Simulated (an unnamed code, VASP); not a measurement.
**Two plane-wave programs on Zr**

```xyz
1
Lattice="0.0000 2.2633 2.2633 2.2633 0.0000 2.2633 2.2633 2.2633 0.0000" Properties=species:S:1:pos:R:3 pbc="T T T"
Zr    0.0000    0.0000    0.0000
```

Alike in both runs: task relaxation of cell and atoms; functional PBE; k mesh 14 × 14 × 14; occupations gaussian, width 0.1 eV; no spin polarisation.

|  | VASP | unnamed code |
| --- | --- | --- |
| version | VASP 6.6.1 | unnamed code |
| potentials or method | VASP PAW PBE potentials, release 64 (Zr_sv), cutoff 500 eV | scalar-relativistic, plane waves, PAW |
| valence electrons in the cell | 12 | 12 |

```csv
,VASP,unnamed code,unnamed code less VASP
"gap on the k mesh at the Fermi level, each at its own relaxed structure (eV)",none,none,-
relaxed volume (Å³/atom),23.19,23.19,0.000
relaxed cell length with the largest relative difference (Å),3.201,3.201,0.0000
```

A gap of «none» marks a metal or a gap that the smearing closes.

Noted on VASP's run: the relaxation stopped at its first step, so nothing moved.

Cost of the runs:

|  | VASP | unnamed code |
| --- | --- | --- |
| wall time | not given | 0.79 s |
| run on | 1 core | 2 threads |
| processor | AMD EPYC 7R43 (Zen 3) | AMD EPYC 9B45 (Zen 5) |
| launch command | `mpirun -np 1 vasp_std > vasp.out` | `dft run input.yaml --threads 2 --pin off --max-ram 5120MiB --backend cpu --events-out ev --progress --plain --runs-dir out` |

Each run was timed once on a host shared with other jobs, which can slow it. The unnamed code's time covers its whole relaxation, of 2 steps. The unnamed code was a development build.
